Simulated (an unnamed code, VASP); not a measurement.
**TiW2: VASP beside the unnamed code**

File INCAR:

```
SYSTEM = TiW2
PREC     = Accurate       ! precision mode
ENCUT    = 550            ! plane-wave cutoff, eV
EDIFF    = 1E-6           ! SCF threshold, eV
ISMEAR   = 0              ! smearing method
SIGMA    = 0.1            ! smearing width, eV
LREAL    = .False.        ! projectors in reciprocal space
LASPH    = .True.         ! aspherical terms in the spheres
NELM     = 300            ! most SCF steps
ALGO     = All            ! electronic algorithm
ISIF     = 2              ! what is computed and relaxed
LWAVE    = .False.        ! write WAVECAR
LCHARG   = .False.        ! write CHGCAR
GGA      = PE             ! functional
NBANDS   = 49             ! bands
GGA_COMPAT= .False.      
ISEARCH  = 1            
KPAR     = 4
```

Contents of KPOINTS:

```
Automatic mesh
0
Gamma
  6 6 2
  0 0 0
```

File POSCAR:

```
TiW2
1.0
    2.9346510400      0.0000000000      0.0000000000
   -1.4673255200      2.5414823500      0.0000000000
    0.0000000000      0.0000000000     13.1187093200
Ti W
2 4
Direct
    0.3333333300      0.6666666700      0.0000000000
    0.6666666700      0.3333333300      0.0000000000
    0.3333333300      0.6666666700      0.6666666700
    0.3333333300      0.6666666700      0.3333333300
    0.6666666700      0.3333333300      0.6666666700
    0.6666666700      0.3333333300      0.3333333300
```

Input for the unnamed code:

```yaml
crystal:
  lattice:
    - [2.93465104, 0.0, 0.0]
    - [-1.46732552, 2.54148235, 0.0]
    - [0.0, 0.0, 13.11870932]
  atoms:
    - { symbol: Ti, position: [0.33333333, 0.66666667, 0.0] }
    - { symbol: Ti, position: [0.66666667, 0.33333333, 0.0] }
    - { symbol: W, position: [0.33333333, 0.66666667, 0.66666667] }
    - { symbol: W, position: [0.33333333, 0.66666667, 0.33333333] }
    - { symbol: W, position: [0.66666667, 0.33333333, 0.66666667] }
    - { symbol: W, position: [0.66666667, 0.33333333, 0.33333333] }
basis:
  ecutwfc: 420
kpoints:
  mp_grid: { grid: [6, 6, 2] }
hamiltonian:
  xc: pbe
scf:
  occupations: { method: gaussian, width: 0.1 }
  lower_state_search: "off"
output:
  forces: true
  stress: true
  eigenvalues: true
```

Alike in both runs: task single point; functional PBE; k mesh 6 × 6 × 2; occupations gaussian, width 0.1 eV; no spin polarisation.

|  | VASP | unnamed code |
| --- | --- | --- |
| version | VASP 6.6.1 | unnamed code |
| potentials or method | VASP PAW PBE potentials, release 64 (Ti_sv, W_sv) | scalar-relativistic, plane waves, PAW |
| plane-wave cutoff (eV) | 550 | 420 |
| valence electrons in the cell | 80 | 80 |

VASP gave:

```
gap on the k mesh at the Fermi level (eV) : none
rms of the force components (eV/Å)        : 0.038
```

Question: Estimate the unnamed code's values.

Answer: gap on the k mesh at the Fermi level (eV): none; rms of the force components (eV/Å): 0.028.

Atom by atom the forces differ by 0.011 eV/Å (rms over components). A gap of «none» marks a metal or a gap that the smearing closes.

The k mesh is coarse, so the values compare programs but aren't converged. Neither program's run includes spin-orbit coupling.

Cost of the runs:

- unnamed code: 3.1 s of wall time on 1 thread of an Intel Xeon 6975P-C (Granite Rapids), started by `dft run input.yaml --threads 1 --pin off --max-ram 2560MiB --backend cpu --events-out ev --progress --plain --runs-dir out`.

Each run was timed once on a shared host, so it is rough. A time includes anything else that the run computed. The unnamed code was a development build.
